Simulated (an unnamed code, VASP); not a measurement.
TiAl30: VASP beside the unnamed code

```
Al Ti
1.0
     8.10000    0.00000    0.00000
     0.00000    8.10000    0.00000
     0.00000    0.00000    8.10000
Al Ti
30 1
Direct
  0.50000 0.00170 0.00170
  0.74490 0.25238 0.00512
  0.74490 0.00512 0.25238
  0.25510 0.25238 0.00512
  0.50000 0.50061 0.00114
  0.74837 0.74975 0.00002
  0.25510 0.00512 0.25238
  0.50000 0.25422 0.25422
  0.74722 0.49962 0.25136
  0.50000 0.00114 0.50061
  0.74722 0.25136 0.49962
  0.74837 0.00002 0.74975
  0.00000 0.49794 0.99976
  0.25163 0.74975 0.00002
  0.00000 0.25332 0.25332
  0.25278 0.49962 0.25136
  0.50000 0.74820 0.24819
  0.00000 0.99976 0.49794
  0.25278 0.25136 0.49962
  0.50000 0.50127 0.50127
  0.74597 0.74733 0.49780
  0.25163 0.00002 0.74975
  0.50000 0.24819 0.74820
  0.74597 0.49780 0.74733
  0.00000 0.75079 0.24675
  0.00000 0.49661 0.49661
  0.25403 0.74733 0.49780
  0.00000 0.24675 0.75079
  0.25403 0.49780 0.74733
  0.50000 0.74978 0.74978
  0.00000 0.74293 0.74293
```

Alike in both runs: functional r2SCAN; k mesh 2 × 2 × 2; occupations gaussian, width 0.05 eV; no spin polarisation.

The unnamed code relaxed the structure, and its values are those at the end. VASP's run is a single point on that final structure, the one shown.

|  | VASP | unnamed code |
| --- | --- | --- |
| version | VASP 6.6.1 | unnamed code |
| potentials or method | VASP PAW PBE potentials, release 64 (Al, Ti_sv) | scalar-relativistic, plane waves, PAW |
| plane-wave cutoff (eV) | 520 | 500 |
| valence electrons in the cell | 102 | 102 |

The unnamed code gave:

| Property | Result |
| --- | --- |
| rms of the force components (eV/Å) | 0.006 |

**Question.** What did VASP give for the same quantities?

**Answer.** rms of the force components (eV/Å): 0.007.

VASP's potentials were made for PBE, not for r2SCAN.

The k mesh is coarse, so the values compare programs but aren't converged.

How long it took:

- unnamed code: 40 s of wall time on 4 threads of an Arm Neoverse V1, started by `dft run input.yaml --threads 4 --pin off --max-ram 10240MiB --backend cpu --events-out ev --progress --plain --runs-dir out`.

Each run was timed once on a shared host, so it is rough. The unnamed code's time covers its whole relaxation, of 3 steps. The unnamed code was a development build. These times show the scale of the cost.
